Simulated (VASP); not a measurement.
The system is Ni.

```xyz
2
Lattice="3.6150 1.8075 1.8075 1.8075 3.6150 1.8075 1.8075 1.8075 3.6150" Properties=species:S:1:pos:R:3 pbc="T T T"
Ni    0.0000    0.0000    0.0000
Ni    3.6150    3.6150    3.6150
```

Base run:

| Item | Value |
| --- | --- |
| Program | VASP 6.6.1 |
| Functional | PBE |
| Potentials or basis | VASP PAW PBE potentials, release 64 (Ni) |
| Cutoff | 520 eV |
| k mesh | 13 × 13 × 13 |
| Occupations | fermi-dirac, width 0.1 eV |
| Spin | collinear spin, antiferromagnetic start |
| Starting moments | [2.0, -2.0] μB |

Its results: pressure -13.5 GPa; net moment 0.00 μB per cell; site moments Ni +0.06, -0.06 μB.

Task: The run is repeated on the same cell with these changes: spin from collinear spin, antiferromagnetic start to collinear spin; moments at the start from [2.0, -2.0] to [0.0, 2.0]. What comes out?

Result: Pressure -12.7 GPa; net moment 1.27 μB per cell; site moments Ni +0.65 μB.

Caveats: the cell stands under tension.

Of two timed runs behind this (PBE single point; inputs of 2 atoms), the shorter took 6.1 min of wall time and the longer 8.2 min, on one MPI rank of Intel Xeon Platinum 8488C (Sapphire Rapids). Launch command: `mpirun -np 1 vasp_std > vasp.out`. The hosts were shared, so the times are rough.
